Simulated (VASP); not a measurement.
# Al2GaN3 (P31m) in VASP: notebook, part 2 of 2

VASP 6.6.1.

## (3) Single point, PBE

INCAR reads:

```
SYSTEM = Al2GaN3
ALGO = Normal ; EDIFF = 1E-6
ENCUT = 600 ; GGA = PE
GGA_COMPAT = .FALSE. ; ISIF = 2
ISMEAR = 0 ; LASPH = .TRUE.
LCHARG = .FALSE. ; LREAL = .FALSE.
LWAVE = .FALSE. ; NBANDS = 46
NELM = 120 ; PREC = Accurate
SIGMA = 0.02
```

KPOINTS reads:

```
k-points
0
G
  6 6 6
  0 0 0
```

POSCAR reads:

```
Al2GaN3
1.0
    5.4685279600      0.0000000000      0.0000000000
   -2.7342639800      4.7358841347      0.0000000000
    0.0000000000      0.0000000000      5.1031560000
Al Ga N
4 2 6
Direct
    0.6687975000      0.0000000000      0.9972550000
    0.3312025000      0.3312025000      0.9972550000
    0.0000000000      0.6687975000      0.9972550000
    0.0000000000      0.0000000000      0.4986360000
    0.6666666667      0.3333333333      0.4985220000
    0.3333333333      0.6666666667      0.4985220000
    0.6755295000      0.0000000000      0.3715540000
    0.3244705000      0.3244705000      0.3715540000
    0.0000000000      0.6755295000      0.3715540000
    0.0000000000      0.0000000000      0.8738580000
    0.6666666667      0.3333333333      0.8870170000
    0.3333333333      0.6666666667      0.8870170000
```

Potentials or basis: VASP PAW PBE potentials, release 64 (Al, Ga_d, N).

Command:

```bash
cat potpaw_PBE.64/Al/POTCAR potpaw_PBE.64/Ga_d/POTCAR potpaw_PBE.64/N/POTCAR > POTCAR
mpirun -np 1 vasp_std > vasp.out
```

OUTCAR:

```text
SYSTEM = Al2GaN3
   EDIFF = 1E-6
   ENCUT = 600
   GGA = PE
   ISIF = 2
   ISMEAR = 0
   LASPH = .TRUE.
   LREAL = .FALSE.
   NELM = 120
   PREC = Accurate

 ion  position               nearest neighbor table
   1  0.669  0.000  0.997-   7 1.91  11 1.91  12 1.91  10 1.92   4 3.12   5 3.13   6 3.13   4 3.13
                             3 3.14   2 3.14   2 3.17   3 3.17   2 3.17   3 3.17
   2  0.331  0.331  0.997-   8 1.91  11 1.91  12 1.91  10 1.92   4 3.12   5 3.13   6 3.13   4 3.13
                             1 3.14   3 3.14   1 3.17   3 3.17   3 3.17   1 3.17
   3  0.000  0.669  0.997-   9 1.91  12 1.91  11 1.91  10 1.92   4 3.12   6 3.13   5 3.13   4 3.13
                             1 3.14   2 3.14   1 3.17   2 3.17   2 3.17   1 3.17
   4  0.000  0.000  0.499-   7 1.89   8 1.89   9 1.89  10 1.91   1 3.12   2 3.12   3 3.12   1 3.13
                             2 3.13   3 3.13
   5  0.667  0.333  0.499-   7 1.96   9 1.96   8 1.96  11 1.98   1 3.13   3 3.13   2 3.13
   6  0.333  0.667  0.499-   9 1.96   7 1.96   8 1.96  12 1.98   3 3.13   1 3.13   2 3.13
   7  0.676  0.000  0.372-   4 1.89   1 1.91   5 1.96   6 1.96
   8  0.324  0.324  0.372-   4 1.89   2 1.91   5 1.96   6 1.96
   9  0.000  0.676  0.372-   4 1.89   3 1.91   6 1.96   5 1.96
  10  0.000  0.000  0.874-   4 1.91   1 1.92   3 1.92   2 1.92
[... 1396 lines left out ...]
  Direction    XX          YY          ZZ          XY          YZ          ZX
  --------------------------------------------------------------------------------------
  -------------------------------------------------------------------------------------
  Total       -0.2427539     -0.2427539     -0.1778062      0.0000000      0.0000000     -0.0000000
  in kB       -2.9428385     -2.9428385     -2.1554958      0.0000000      0.0000000     -0.0000000
  external PRESSURE =      -2.6803909 kB  Pullay stress =       0.0000000 kB

 VOLUME and BASIS-vectors are now :
 -----------------------------------------------------------------------------
  energy-cutoff  :      600.00
  volume of cell :      132.16
      direct lattice vectors                 reciprocal lattice vectors
     5.468527960  0.000000000  0.000000000     0.182864567  0.105576907  0.000000000
    -2.734263980  4.735884135  0.000000000     0.000000000  0.211153814  0.000000000
     0.000000000  0.000000000  5.103156000     0.000000000  0.000000000  0.195957168

 POSITION                                       TOTAL-FORCE (eV/Angst)
 -----------------------------------------------------------------------------------
      3.65734      0.00000      5.08915        -0.000049      0.000000      0.001496
      0.90560      1.56854      5.08915         0.000024      0.000042      0.001496
     -1.82867      3.16735      5.08915         0.000024     -0.000042      0.001496
      0.00000      0.00000      2.54462         0.000000      0.000000      0.002391
      2.73426      1.57863      2.54404        -0.000000      0.000000     -0.001267
     -0.00000      3.15726      2.54404        -0.000000      0.000000     -0.001267
      3.69415      0.00000      1.89610         0.019591      0.000000     -0.012728
      0.88719      1.53665      1.89610        -0.009796     -0.016967     -0.012728
     -1.84708      3.19923      1.89610        -0.009796      0.016967     -0.012728
      0.00000      0.00000      4.45943         0.000000      0.000000     -0.005389
      2.73426      1.57863      4.52659         0.000000      0.000000      0.019614
     -0.00000      3.15726      4.52659        -0.000000      0.000000      0.019614
 -----------------------------------------------------------------------------------
    total drift:                               -0.000001     -0.000002     -0.000688

  FREE ENERGIE OF THE ION-ELECTRON SYSTEM (eV)
  ---------------------------------------------------
  free  energy   TOTEN  =       -83.8286871317 eV

  energy  without entropy=      -83.8286871317  energy(sigma->0) =      -83.82868713
```

OSZICAR:

```text
N       E                     dE             d eps       ncg     rms          rms(c)
DAV:   1     0.721187980437E+03    0.72119E+03   -0.32291E+04  3506   0.216E+03
DAV:   2     0.450794401609E+02   -0.67611E+03   -0.62377E+03  3456   0.621E+02
DAV:   3    -0.875156183580E+02   -0.13260E+03   -0.12950E+03  3520   0.193E+02
DAV:   4    -0.971486948593E+02   -0.96331E+01   -0.95527E+01  4328   0.567E+01
DAV:   5    -0.974041147490E+02   -0.25542E+00   -0.25443E+00  4002   0.927E+00    0.202E+01
DAV:   6    -0.835425685231E+02    0.13862E+02   -0.46450E+01  5284   0.577E+01    0.630E+00
DAV:   7    -0.838786239849E+02   -0.33606E+00   -0.50954E+00  3594   0.130E+01    0.489E+00
DAV:   8    -0.838682145605E+02    0.10409E-01   -0.66159E-01  4526   0.840E+00    0.114E+00
DAV:   9    -0.838279210949E+02    0.40293E-01   -0.17497E-01  4976   0.534E+00    0.550E-01
DAV:  10    -0.838280135157E+02   -0.92421E-04   -0.19802E-02  3680   0.779E-01    0.234E-01
DAV:  11    -0.838286615519E+02   -0.64804E-03   -0.19482E-03  4504   0.270E-01    0.465E-02
DAV:  12    -0.838286690743E+02   -0.75224E-05   -0.24660E-04  3998   0.105E-01    0.247E-02
DAV:  13    -0.838286856235E+02   -0.16549E-04   -0.41824E-05  3656   0.421E-02    0.109E-02
DAV:  14    -0.838286872330E+02   -0.16095E-05   -0.71810E-06  4090   0.275E-02    0.548E-03
DAV:  15    -0.838286871317E+02    0.10123E-06   -0.20680E-06  2618   0.210E-02
   1 F= -.83828687E+02 E0= -.83828687E+02  d E =-.864463E-26
```

stdout:

```text
POSCAR found type information on POSCAR AlGaN
 POSCAR found :  3 types and      12 ions
 scaLAPACK will be used
 LDA part: xc-table for (Slater+PW92), standard interpolation
 POSCAR, INCAR and KPOINTS ok, starting setup
 FFT: planning ... GRIDC
 FFT: planning ... GRID_SOFT
 FFT: planning ... GRID
 WAVECAR not read
 entering main loop
```

It took 7.1 min on 1 thread of Oxide Virtual Turin-like, shared host; peak memory 0.38 GiB.

What came out:

```
Free energy            : -83.8287 eV
Pressure               : -0.3 GPa
Largest force          : 0.023 eV/Å
Band gap on the k mesh : 3.21 eV
```

Forces on the atoms (eV/Å):
```
Al   0.000  0.000  0.001
Al   0.000  0.000  0.001
Al   0.000  0.000  0.001
Al   0.000  0.000  0.002
Ga   0.000  0.000 -0.001
Ga   0.000  0.000 -0.001
N    0.020  0.000 -0.013
N   -0.010 -0.017 -0.013
N   -0.010  0.017 -0.013
N    0.000  0.000 -0.005
N    0.000  0.000  0.020
N    0.000  0.000  0.020
```

## (4) Single point, PBE

INCAR reads:

```
ALGO = Normal ; EDIFF = 1E-6
ENCUT = 600 ; GGA = PE
GGA_COMPAT = F ; ISIF = 2
ISMEAR = 0 ; LASPH = T
LCHARG = F ; LREAL = F
LWAVE = F ; NBANDS = 46
NELM = 120 ; PREC = Accurate
SIGMA = 0.02
```

KPOINTS reads:

```
k-points
0
Gamma
  6 6 6
```

POSCAR is that of step 3.

Command:

```bash
cat potpaw_PBE.64/Al/POTCAR potpaw_PBE.64/Ga_d/POTCAR potpaw_PBE.64/N/POTCAR > POTCAR
mpirun -np 1 vasp_std > vasp.out
```

It took 7.1 min on 1 thread of Oxide Virtual Turin-like, shared host; peak memory 0.38 GiB.

The run converged. Its results:

- Free energy: -83.8287 eV
- Pressure: -0.3 GPa
- Largest force: 0.023 eV/Å
- Band gap on the k mesh: 3.21 eV

Forces in eV/Å, atoms in the order of the input:
```
Al   0.000  0.000  0.001
Al   0.000  0.000  0.001
Al   0.000  0.000  0.001
Al   0.000  0.000  0.002
Ga   0.000  0.000 -0.001
Ga   0.000  0.000 -0.001
N    0.020  0.000 -0.013
N   -0.010 -0.017 -0.013
N   -0.010  0.017 -0.013
N    0.000  0.000 -0.005
N    0.000  0.000  0.020
N    0.000  0.000  0.020
```

Stress tensor (GPa, compression positive):
```
-0.29  0.00  0.00
 0.00 -0.29  0.00
 0.00  0.00 -0.22
```

Levels at points of the mesh, in eV from the valence-band top:
```csv
k point,band 30,band 31,band 32,band 33,band 34,band 35,band 36,band 37,band 38,band 39
"(0.00, 0.00, 0.00)",-0.87,-0.87,0.00,0.00,0.00,3.21,5.13,5.13,5.71,8.11
"(0.50, 0.00, 0.00)",-0.91,-0.82,-0.69,-0.66,-0.59,5.33,5.86,5.88,6.12,7.02
"(0.00, 0.00, 0.50)",-0.77,-0.67,-0.67,-0.22,-0.22,5.17,5.84,6.74,7.13,7.13
"(0.50, 0.00, 0.50)",-1.41,-1.36,-1.34,-1.21,-1.17,4.77,5.18,6.00,6.29,6.50
```

## (5) Single point, PBE

INCAR reads:

```
SYSTEM = Al2GaN3
ALGO = Normal ; EDIFF = 1E-6
ENCUT = 600 ; GGA = PE
GGA_COMPAT = .False. ; ISIF = 2
ISMEAR = 0 ; LASPH = .True.
LCHARG = .True. ; LELF = .True.
LREAL = .False. ; LVHAR = .True.
LWAVE = .False. ; NBANDS = 46
NELM = 120 ; PREC = Accurate
SIGMA = 0.01
```

KPOINTS reads:

```
k-points
0
Gamma
  6 6 6
  0 0 0
```

POSCAR reads:

```
Al2GaN3
1.0
    5.4684966422      0.0000000000      0.0000000000
   -2.7342483211      4.7358570127      0.0000000000
    0.0000000000      0.0000000000      5.1037066490
Al Ga N
4 2 6
Direct
    0.6688037239      0.0000000000      0.9972592712
    0.3311962761      0.3311962761      0.9972592712
    0.0000000000      0.6688037239      0.9972592712
    0.0000000000      0.0000000000      0.4986446752
    0.6666666667      0.3333333333      0.4985577224
    0.3333333333      0.6666666667      0.4985577224
    0.6755295030      0.0000000000      0.3715340326
    0.3244704970      0.3244704970      0.3715340326
    0.0000000000      0.6755295030      0.3715340326
    0.0000000000      0.0000000000      0.8738132129
    0.6666666667      0.3333333333      0.8870228778
    0.3333333333      0.6666666667      0.8870228778
```

Potentials or basis: VASP PAW PBE potentials, release 64 (Al, Ga_d, N).

Command:

```bash
cat potpaw_PBE.64/Al/POTCAR potpaw_PBE.64/Ga_d/POTCAR potpaw_PBE.64/N/POTCAR > POTCAR
mpirun -np 1 vasp_std > vasp.out
```

OUTCAR:

```text
SYSTEM = Al2GaN3
   EDIFF = 1E-6
   ENCUT = 600
   GGA = PE
   ISIF = 2
   ISMEAR = 0
   LASPH = .True.
   LREAL = .False.
   NELM = 120
   PREC = Accurate

 ion  position               nearest neighbor table
   1  0.669  0.000  0.997-   7 1.91  11 1.91  12 1.91  10 1.92   4 3.12   5 3.13   6 3.13   4 3.14
                             3 3.14   2 3.14   2 3.17   3 3.17   2 3.17   3 3.17
   2  0.331  0.331  0.997-   8 1.91  11 1.91  12 1.91  10 1.92   4 3.12   5 3.13   6 3.13   4 3.14
                             1 3.14   3 3.14   1 3.17   3 3.17   3 3.17   1 3.17
   3  0.000  0.669  0.997-   9 1.91  12 1.91  11 1.91  10 1.92   4 3.12   6 3.13   5 3.13   4 3.14
                             1 3.14   2 3.14   1 3.17   2 3.17   2 3.17   1 3.17
   4  0.000  0.000  0.499-   7 1.89   8 1.89   9 1.89  10 1.91   1 3.12   2 3.12   3 3.12   1 3.14
                             2 3.14   3 3.14
   5  0.667  0.333  0.499-   7 1.96   9 1.96   8 1.96  11 1.98   1 3.13   3 3.13   2 3.13
   6  0.333  0.667  0.499-   9 1.96   7 1.96   8 1.96  12 1.98   3 3.13   1 3.13   2 3.13
   7  0.676  0.000  0.372-   4 1.89   1 1.91   5 1.96   6 1.96
   8  0.324  0.324  0.372-   4 1.89   2 1.91   5 1.96   6 1.96
   9  0.000  0.676  0.372-   4 1.89   3 1.91   6 1.96   5 1.96
  10  0.000  0.000  0.874-   4 1.91   1 1.92   3 1.92   2 1.92
  11  0.667  0.333  0.887-   1 1.91   3 1.91   2 1.91   5 1.98
  12  0.333  0.667  0.887-   3 1.91   1 1.91   2 1.91   6 1.98

  LATTYP: Found a hexagonal cell.
 ALAT       =     5.4684966422
 C/A-ratio  =     0.9332924537

  Lattice vectors:

 A1 = (   5.4684966422,   0.0000000000,   0.0000000000)
 A2 = (  -2.7342483211,   4.7358570127,   0.0000000000)
 A3 = (   0.0000000000,   0.0000000000,   5.1037066490)

Analysis of symmetry for initial positions (statically):
=====================================================================
 Subroutine PRICEL returns:
 Original cell was already a primitive cell.

 Routine SETGRP: Setting up the symmetry group for a
 hexagonal supercell.

 Subroutine GETGRP returns: Found  6 space group operations
[... 169 lines left out ...]
 Gauss-broadening in eV      SIGMA  =   0.01
  energy-cutoff  :      600.00
  volume of cell :      132.18
 maximum number of plane-waves:      4434
 NGX is ok and might be reduce to    48
   NGX = 21   NGY = 21   NGZ = 21

 number of electron      67.9999998 magnetization

 Free energy of the ion-electron system (eV)
  ---------------------------------------------------
  ext. energy  EPLUGINS =         0.00000000
  ---------------------------------------------------
  free energy    TOTEN  =       -83.82872955 eV

  energy without entropy =      -83.82872955  energy(sigma->0) =      -83.82872955

 E-fermi :   5.6218     XC(G=0): -11.0767

 val. band max:        5.5618642128   @ k =   0.0000   0.0000   0.0000
 cond. band min:       8.7696546806   @ k =   0.0000   0.0000   0.0000
 fundamental gap:      3.2077904678
 Fermi energy:         5.6218074504

 k-point     1 :       0.0000    0.0000    0.0000
  band No.  band energies     occupation
      1      -9.6778      2.00000
      2      -8.4371      2.00000
      3      -8.4371      2.00000
      4      -8.3992      2.00000
      5      -7.9981      2.00000
      6      -7.3527      2.00000
[... 1165 lines left out ...]
     45      14.6617      0.00000
     46      15.4382      0.00000

 [... further k-points ...]

------------------------ aborting loop because EDIFF is reached ----------------------------------------

  FORCE on cell =-STRESS in cart. coord.  units (eV):
  Direction    XX          YY          ZZ          XY          YZ          ZX
  --------------------------------------------------------------------------------------
  -------------------------------------------------------------------------------------
  Total       -0.2503929     -0.2503929     -0.2056608      0.0000000      0.0000000      0.0000000
  in kB       -3.0351513     -3.0351513     -2.4929284      0.0000000      0.0000000      0.0000000
  external PRESSURE =      -2.8544103 kB  Pullay stress =       0.0000000 kB

 VOLUME and BASIS-vectors are now :
 -----------------------------------------------------------------------------
  energy-cutoff  :      600.00
  volume of cell :      132.18
      direct lattice vectors                 reciprocal lattice vectors
     5.468496642  0.000000000  0.000000000     0.182865615  0.105577512  0.000000000
    -2.734248321  4.735857013  0.000000000     0.000000000  0.211155024  0.000000000
     0.000000000  0.000000000  5.103706649     0.000000000  0.000000000  0.195936026

 POSITION                                       TOTAL-FORCE (eV/Angst)
 -----------------------------------------------------------------------------------
      3.65735      0.00000      5.08972        -0.000325      0.000000      0.002313
      0.90557      1.56850      5.08972         0.000162      0.000281      0.002313
     -1.82868      3.16736      5.08972         0.000162     -0.000281      0.002313
      0.00000      0.00000      2.54494         0.000000     -0.000000      0.000296
      2.73425      1.57862      2.54449         0.000000     -0.000000     -0.003558
     -0.00000      3.15724      2.54449         0.000000      0.000000     -0.003558
      3.69413      0.00000      1.89620         0.019559      0.000000     -0.011588
      0.88718      1.53665      1.89620        -0.009779     -0.016938     -0.011588
     -1.84707      3.19921      1.89620        -0.009779      0.016938     -0.011588
      0.00000      0.00000      4.45969         0.000000      0.000000     -0.002700
      2.73425      1.57862      4.52710         0.000000     -0.000000      0.018672
     -0.00000      3.15724      4.52710         0.000000     -0.000000      0.018672
 -----------------------------------------------------------------------------------
    total drift:                               -0.000001     -0.000001     -0.000711

  FREE ENERGIE OF THE ION-ELECTRON SYSTEM (eV)
  ---------------------------------------------------
  free  energy   TOTEN  =       -83.8287295472 eV

  energy  without entropy=      -83.8287295472  energy(sigma->0) =      -83.82872955
```

OSZICAR:

```text
N       E                     dE             d eps       ncg     rms          rms(c)
DAV:   1     0.706169942712E+03    0.70617E+03   -0.32484E+04  3524   0.215E+03
DAV:   2     0.378312161057E+02   -0.66834E+03   -0.62100E+03  3528   0.608E+02
DAV:   3    -0.883522371053E+02   -0.12618E+03   -0.12285E+03  3532   0.189E+02
DAV:   4    -0.971703446308E+02   -0.88181E+01   -0.87433E+01  4304   0.543E+01
DAV:   5    -0.974044104655E+02   -0.23407E+00   -0.23320E+00  3996   0.871E+00    0.202E+01
DAV:   6    -0.835450916675E+02    0.13859E+02   -0.46576E+01  5256   0.577E+01    0.631E+00
DAV:   7    -0.838784878991E+02   -0.33340E+00   -0.50562E+00  3600   0.130E+01    0.489E+00
DAV:   8    -0.838676296611E+02    0.10858E-01   -0.64989E-01  4514   0.832E+00    0.113E+00
DAV:   9    -0.838279079280E+02    0.39722E-01   -0.17364E-01  4976   0.531E+00    0.545E-01
DAV:  10    -0.838280542106E+02   -0.14628E-03   -0.19350E-02  3666   0.772E-01    0.233E-01
DAV:  11    -0.838287051934E+02   -0.65098E-03   -0.19099E-03  4562   0.268E-01    0.458E-02
DAV:  12    -0.838287116556E+02   -0.64621E-05   -0.24404E-04  3922   0.105E-01    0.251E-02
DAV:  13    -0.838287280312E+02   -0.16376E-04   -0.42058E-05  3650   0.414E-02    0.107E-02
DAV:  14    -0.838287296226E+02   -0.15914E-05   -0.69754E-06  4056   0.273E-02    0.545E-03
DAV:  15    -0.838287295472E+02    0.75372E-07   -0.20526E-06  2628   0.208E-02
   1 F= -.83828730E+02 E0= -.83828730E+02  d E =-.179845E-19
```

stdout:

```text
POSCAR found type information on POSCAR AlGaN
 POSCAR found :  3 types and      12 ions
 scaLAPACK will be used
 LDA part: xc-table for (Slater+PW92), standard interpolation
 POSCAR, INCAR and KPOINTS ok, starting setup
 FFT: planning ... GRIDC
 FFT: planning ... GRID_SOFT
 FFT: planning ... GRID
 WAVECAR not read
 entering main loop
```

Run time: 7.4 min. Hardware: 1 thread of Oxide Virtual Turin-like, shared host; peak memory 0.38 GiB.

What came out:

| Quantity | Value |
| --- | --- |
| Free energy | -83.8287 eV |
| Pressure | -0.3 GPa |
| Largest force | 0.023 eV/Å |
| Band gap on the k mesh | 3.21 eV |

Forces in eV/Å, atoms in the order of the input:
```
Al   0.000  0.000  0.002
Al   0.000  0.000  0.002
Al   0.000  0.000  0.002
Al   0.000  0.000  0.000
Ga   0.000  0.000 -0.004
Ga   0.000  0.000 -0.004
N    0.020  0.000 -0.012
N   -0.010 -0.017 -0.012
N   -0.010  0.017 -0.012
N    0.000  0.000 -0.003
N    0.000  0.000  0.019
N    0.000  0.000  0.019
```

## (6) The runs side by side

| cell | k mesh | smearing | gap on the mesh (eV) | pressure (GPa) | largest force (eV/Å) |
| --- | --- | --- | --- | --- | --- |
| a = 5.469, b = 5.469, c = 5.103 Å, angles 90.0, 90.0, 120.0°, 12 atoms | 6 × 6 × 4 | gaussian 0.1 eV | 3.21 | -0.3 | 0.02 |
| a = 5.469, b = 5.469, c = 5.103 Å, angles 90.0, 90.0, 120.0°, 12 atoms | 6 × 6 × 6 | gaussian 0.02 eV | 3.21 | -0.3 | 0.02 |
| a = 5.468, b = 5.468, c = 5.104 Å, angles 90.0, 90.0, 120.0°, 12 atoms | 6 × 6 × 6 | gaussian 0.01 eV | 3.21 | -0.3 | 0.02 |

Alike in all rows: task single point; level PBE; potentials or basis VASP PAW PBE potentials, release 64 (Al, Ga_d, N); no spin polarisation; cutoff (eV) 600.

Absolute energies hang on the potentials; compare differences alone.
